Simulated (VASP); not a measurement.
# AlH4 (Pm-3m) in VASP: relaxation of cell and atoms with LDA

Aim: the relaxation of cell and atoms of AlH4 with LDA.

Everything below comes from runs of VASP 6.6.1. Logs are shortened: lines on timing, memory, paths and dates and some standing lists are left out, and cuts for length are marked.

### 1 The cell of the first run

It takes space group Pm-3m (No. 221, cubic). The conventional cell has a = 3.386 Å, b = 3.386 Å, c = 3.386 Å, α = 90.00°, β = 90.00°, γ = 90.00°. Within 2.3 Å of Al (site symmetry m-3m) lie 6 H at 1.69 Å. H (site symmetry 4/mmm) has 2 Al at 1.69 Å within 2.3 Å. H (site symmetry m-3m) has 12 H at 2.39 Å and 8 Al at 2.93 Å within 3.2 Å.

### 2 Relaxation of cell and atoms, LDA

File INCAR:

```
ALGO     = Normal         # electronic algorithm
EDIFF    = 1E-7           # SCF threshold, eV
EDIFFG   = -0.01          # ionic threshold
ENCUT    = 500            # plane-wave cutoff, eV
GGA      = CA             # functional
GGA_COMPAT= F            
IBRION   = 2              # ionic algorithm
ISIF     = 3              # what is computed and relaxed
ISMEAR   = 0              # smearing method
LASPH    = T              # aspherical terms in the spheres
LCHARG   = F              # write CHGCAR
LREAL    = F              # projectors in reciprocal space
LWAVE    = F              # write WAVECAR
NELM     = 120            # most SCF steps
NELMIN   = 4            
NSW      = 100            # ionic steps
PREC     = Accurate       # precision mode
SIGMA    = 0.1            # smearing width, eV
```

File KPOINTS:

```
k-points
0
Gamma
  12 12 12
```

File POSCAR:

```
AlH4
1.0
    3.3861942521      0.0000000000      0.0000000000
    0.0000000000      3.3861942521      0.0000000000
    0.0000000000      0.0000000000      3.3861942521
Al H
1 4
Direct
    0.0000000000      0.0000000000      0.0000000000
    0.5000000000      0.0000000000      0.0000000000
    0.0000000000      0.5000000000      0.0000000000
    0.0000000000      0.0000000000      0.5000000000
    0.5000000000      0.5000000000      0.5000000000
```

Potentials or basis: VASP PAW LDA potentials, release 64 (Al, H).

The run is started by

```sh
cat potpaw_LDA.64/Al/POTCAR potpaw_LDA.64/H/POTCAR > POTCAR
mpirun -np 1 vasp_std > vasp.out
```

OUTCAR:

```text
EDIFF = 1E-7
   EDIFFG = -0.01
   ENCUT = 500
   GGA = CA
   IBRION = 2
   ISIF = 3
   ISMEAR = 0
   LASPH = T
   LREAL = F
   NELM = 120
   NELMIN = 4
   NSW = 100
   PREC = Accurate

 ion  position               nearest neighbor table
   1  0.000  0.000  0.000-   2 1.69   3 1.69   4 1.69   4 1.69   3 1.69   2 1.69
   2  0.500  0.000  0.000-   1 1.69   1 1.69
   3  0.000  0.500  0.000-   1 1.69   1 1.69
   4  0.000  0.000  0.500-   1 1.69   1 1.69
   5  0.500  0.500  0.500-

  LATTYP: Found a simple cubic cell.
 ALAT       =     3.3861942521

  Lattice vectors:

 A1 = (   3.3861942521,   0.0000000000,   0.0000000000)
 A2 = (   0.0000000000,   3.3861942521,   0.0000000000)
 A3 = (   0.0000000000,   0.0000000000,   3.3861942521)

Analysis of symmetry for initial positions (statically):
=====================================================================
 Subroutine PRICEL returns:
 Original cell was already a primitive cell.

 Routine SETGRP: Setting up the symmetry group for a
 simple cubic supercell.

 Subroutine GETGRP returns: Found 48 space group operations
 (whereof 48 operations were pure point group operations)
 out of a pool of 48 trial point group operations.

The static configuration has the point symmetry O_h .

Analysis of symmetry for dynamics (positions and initial velocities):
=====================================================================
 Subroutine PRICEL returns:
 Original cell was already a primitive cell.

 Routine SETGRP: Setting up the symmetry group for a
 simple cubic supercell.

 Subroutine GETGRP returns: Found 48 space group operations
 (whereof 48 operations were pure point group operations)
 out of a pool of 48 trial point group operations.

The dynamic configuration has the point symmetry O_h .

 Subroutine INISYM returns: Found 48 space group operations
 (whereof 48 operations are pure point group operations),
 and found     1 'primitive' translations

----------------------------------------------------------------------------------------

                                     Primitive cell

  volume of cell :      38.8272

  direct lattice vectors                    reciprocal lattice vectors
     3.386194252  0.000000000  0.000000000     0.295316785  0.000000000  0.000000000
     0.000000000  3.386194252  0.000000000     0.000000000  0.295316785  0.000000000
     0.000000000  0.000000000  3.386194252     0.000000000  0.000000000  0.295316785

  length of vectors
     3.386194252  3.386194252  3.386194252     0.295316785  0.295316785  0.295316785

  position of ions in fractional coordinates (direct lattice)
     0.000000000  0.000000000  0.000000000
     0.500000000  0.000000000  0.000000000
     0.000000000  0.500000000  0.000000000
     0.000000000  0.000000000  0.500000000
     0.500000000  0.500000000  0.500000000

  ion indices of the primitive-cell ions
   primitive index   ion index
                 1           1
                 2           2
                 3           3
                 4           4
                 5           5

----------------------------------------------------------------------------------------

 KPOINTS: k-points

Automatic generation of k-mesh.
 Grid dimensions read from file:
 generate k-points for:   12   12   12

 Generating k-lattice:

  Cartesian coordinates                     Fractional coordinates (reciprocal lattice)
     0.024609732  0.000000000  0.000000000     0.083333333  0.000000000  0.000000000
     0.000000000  0.024609732  0.000000000     0.000000000  0.083333333  0.000000000
     0.000000000  0.000000000  0.024609732     0.000000000  0.000000000  0.083333333

  Length of vectors
     0.024609732  0.024609732  0.024609732

  Shift w.r.t. Gamma in fractional coordinates (k-lattice)
     0.000000000  0.000000000  0.000000000

 Subroutine IBZKPT returns following result:
 ===========================================

 Found     84 irreducible k-points:

 Following reciprocal coordinates:
            Coordinates               Weight
  0.000000  0.000000  0.000000      1.000000
  0.083333  0.000000  0.000000      6.000000
  0.166667  0.000000  0.000000      6.000000
  0.250000  0.000000  0.000000      6.000000
  0.333333  0.000000  0.000000      6.000000
  0.416667  0.000000  0.000000      6.000000
[... 16 lines left out ...]
  0.333333  0.333333  0.000000     12.000000
  0.416667  0.333333  0.000000     24.000000
 [... further k-points ...]
   k-points           NKPTS =     84   k-points in BZ     NKDIM =     84   number of bands    NBANDS=      7
   number of dos      NEDOS =    301   number of ions     NIONS =      5
   total plane-waves  NPLWV =  21952
   dimension x,y,z NGX =    28 NGY =   28 NGZ =   28
   dimension x,y,z NGXF=    56 NGYF=   56 NGZF=   56
   ions per type =               1   4
   NGX,Y,Z   is equivalent  to a cutoff of  13.75, 13.75, 13.75 a.u.
   NGXF,Y,Z  is equivalent  to a cutoff of  27.49, 27.49, 27.49 a.u.
 SYSTEM =  unknown system
   PREC   = accura    normal or accurate (medium, high low for compatibility)
   ISTART =      0    job   : 0-new  1-cont  2-samecut
   ICHARG =      2    charge: 1-file 2-atom 10-const
   ISPIN  =      1    spin polarized calculation?
   LNONCOLLINEAR =      F non collinear calculations
   LSORBIT =      F    spin-orbit coupling
   LASPH  =      T    aspherical Exc in radial PAW
   ENCUT  =  500.0 eV  36.75 Ry    6.06 a.u.   6.17  6.17  6.17*2*pi/ulx,y,z
   NELM   =    120;   NELMIN=  4; NELMDL= -5     # of ELM steps
   EDIFF  = 0.1E-06   stopping-criterion for ELM
   LREAL  =      F    real-space projection
   EDIFFG = -.1E-01   stopping-criterion for IOM
   NSW    =    100    number of steps for IOM
   IBRION =      2    ionic relax: 0-MD 1-quasi-New 2-CG
   NFREE  =      1    steps in history (QN), initial steepest desc. (CG)
   ISIF   =      3    stress and relaxation
   ISYM   =      2    0-nonsym 1-usesym 2-fastsym
   POTIM  = 0.5000    time-step for ionic-motion
   TEBEG  =    0.0;   TEEND  =   0.0 temperature during run
   PSTRESS=    0.0 pullay stress
   NELECT =       7.0000    total number of electrons
   NUPDOWN=      -1.0000    fix difference up-down
   EMIN   =  10.00;   EMAX   =-10.00  energy-range for DOS
   EFERMI =   0.00;   METHOD = LEGACY
   ISMEAR =     0;   SIGMA  =   0.10  broadening in eV -4-tet -1-fermi 0-gaus
   EFERMI_NEDOS =   21; number of points for ismear=-14 and -15
   IALGO  =     38    algorithm
   IMIX   =      4    mixing-type and parameters
     AMIX     =   0.40;   BMIX     =  1.00
     AMIX_MAG =   1.60;   BMIX_MAG =  1.00
  volume/ion in A,a.u.               =       7.77        52.40
  Fermi-wavevector in a.u.,A,eV,Ry     =   0.924831  1.747677 11.637228  0.855312
  Thomas-Fermi vector in A             =   2.050619
   LORBIT       =      0    0 simple, 1 ext, 2 COOP (PROOUT), +10 PAW based schemes
   GGA     = CA    functional components
   LHFCALC =     F    Hartree Fock is set to
   AEXX    =    0.0000 exact exchange contribution
   IVDW    =     0    specifies the selected vdW correction
   LEPSILON=     F    determine dielectric tensor
   LRPA    =     F    only Hartree local field effects (RPA)
 conjugate gradient relaxation of ions
 non-spin polarized calculation
 Gauss-broadening in eV      SIGMA  =   0.10
  energy-cutoff  :      500.00
  volume of cell :       38.83
 maximum number of plane-waves:      1021
 NGX is ok and might be reduce to    28

--------------------------------------- Ionic step        1  -------------------------------------------

 number of electron       6.9999999 magnetization

 Free energy of the ion-electron system (eV)
  ---------------------------------------------------
  ext. energy  EPLUGINS =         0.00000000
  ---------------------------------------------------
  free energy    TOTEN  =       -15.72681272 eV

  energy without entropy =      -15.72296860  energy(sigma->0) =      -15.72489066

------------------------ aborting loop because EDIFF is reached ----------------------------------------

  FORCE on cell =-STRESS in cart. coord.  units (eV):
  Direction    XX          YY          ZZ          XY          YZ          ZX
  --------------------------------------------------------------------------------------
  -------------------------------------------------------------------------------------
  Total       -0.6940876     -0.6940876     -0.6940876     -0.0000000      0.0000000      0.0000000
  in kB      -28.6410730    -28.6410730    -28.6410730     -0.0000000      0.0000000      0.0000000
  external PRESSURE =     -28.6410730 kB  Pullay stress =       0.0000000 kB
[... 63 lines left out ...]
  energy  without entropy=      -15.7338150110  energy(sigma->0) =      -15.73570554

--------------------------------------- Ionic step        3  -------------------------------------------

 number of electron       6.9999998 magnetization

 Free energy of the ion-electron system (eV)
  ---------------------------------------------------
  ext. energy  EPLUGINS =         0.00000000
  ---------------------------------------------------
  free energy    TOTEN  =       -15.74187389 eV

  energy without entropy =      -15.73814030  energy(sigma->0) =      -15.74000709

 E-fermi :   1.5453     XC(G=0):  -9.4031

 val. band max:        1.5048163805   @ k =   0.4167   0.2500   0.1667
 cond. band min:       1.5705342673   @ k =   0.5000   0.2500   0.1667
 fundamental gap:      0.0657178868
 Fermi energy:         1.5452694844

 k-point     1 :       0.0000    0.0000    0.0000
  band No.  band energies     occupation
      1      -8.5075      2.00000
      2       0.7607      2.00000
      3       0.7607      2.00000
      4       2.7975      0.00000
      5       6.3004      0.00000
      6       6.3004      0.00000
      7       6.3004      0.00000
[... 221 lines left out ...]
 k-point    24 :       0.4167    0.3333    0.0000
  band No.  band energies     occupation
      1      -5.3347      2.00000
      2      -3.0289      2.00000
      3      -1.5393      2.00000
      4       1.0734      2.00000
      5       7.9960      0.00000
      6       8.8460      0.00000
      7      10.4022      0.00000

 [... further k-points ...]
[... 5 lines left out ...]
  --------------------------------------------------------------------------------------
  -------------------------------------------------------------------------------------
  Total       -0.0211297     -0.0211297     -0.0211297      0.0000000      0.0000000     -0.0000000
  in kB       -0.9090418     -0.9090418     -0.9090418      0.0000000      0.0000000     -0.0000000
  external PRESSURE =      -0.9090418 kB  Pullay stress =       0.0000000 kB
[... 20 lines left out ...]
  FREE ENERGIE OF THE ION-ELECTRON SYSTEM (eV)
  ---------------------------------------------------
  free  energy   TOTEN  =       -15.7418738893 eV

  energy  without entropy=      -15.7381402999  energy(sigma->0) =      -15.74000709

 reached required accuracy - stopping structural energy minimisation
```

Run time: 32 s. Hardware: 1 thread of Intel Xeon (Emerald Rapids), shared host; peak memory 0.15 GiB.

Results:

- Free energy: -15.7419 eV
- Relaxed volume: 7.45 Å³/atom
- Relaxed cell: a = 3.339 Å, b = 3.339 Å, c = 3.339 Å, α = 90.00°, β = 90.00°, γ = 90.00°
- Space group after relaxing (to 0.1 Å): Pm-3m (No. 221)
- Energy gained by relaxing: 3.0 meV/atom
- Ionic steps: 3
- Pressure after relaxing: -0.1 GPa
- Band gap on the k mesh: zero (an odd number of electrons rules out a gap without spin polarisation)

Step by step:
| step | energy change (eV) | largest force (eV/Å) | pressure (GPa) | volume (Å³) |
| --- | --- | --- | --- | --- |
| 1 | 0.0000 | 0.0000 | -2.86 | 38.83 |
| 2 | -0.0108 | 0.0000 | -1.58 | 38.05 |
| 3 | -0.0151 | 0.0000 | -0.09 | 37.24 |

Final structure:
```cif
data_structure
_symmetry_space_group_name_H-M 'P 1'
_symmetry_Int_Tables_number 1
_cell_length_a 3.3394
_cell_length_b 3.3394
_cell_length_c 3.3394
_cell_angle_alpha 90.000
_cell_angle_beta 90.000
_cell_angle_gamma 90.000
_cell_volume 37.24
loop_
_atom_site_label
_atom_site_type_symbol
_atom_site_fract_x
_atom_site_fract_y
_atom_site_fract_z
_atom_site_occupancy
Al1 Al 0.00000 0.00000 0.00000 1
H1 H 0.50000 0.00000 0.00000 1
H2 H 0.00000 0.50000 0.00000 1
H3 H 0.00000 0.00000 0.50000 1
H4 H 0.50000 0.50000 0.50000 1
```

Levels at points of the mesh, in eV from the Fermi level:
| k point | band 1 | band 2 | band 3 | band 4 | band 5 | band 6 | band 7 |
| --- | --- | --- | --- | --- | --- | --- | --- |
| (0.00, 0.00, 0.00) | -10.05 | -0.78 | -0.78 | 1.25 | 4.76 | 4.76 | 4.76 |
| (0.50, 0.00, 0.00) | -7.76 | -6.09 | -0.35 | 1.48 | 6.50 | 6.50 | 9.79 |
| (0.50, 0.50, 0.00) | -5.32 | -4.47 | -4.47 | -1.62 | 6.86 | 8.06 | 9.48 |
| (0.50, 0.50, 0.50) | -3.65 | -3.65 | -3.65 | -0.14 | 0.34 | 4.32 | 4.32 |

Caveat: an odd number of electrons without spin polarisation forces a metal; a magnetic or distorted state may lie lower.

The gap in the log of VASP goes by the Fermi energy; the results here count the filled bands.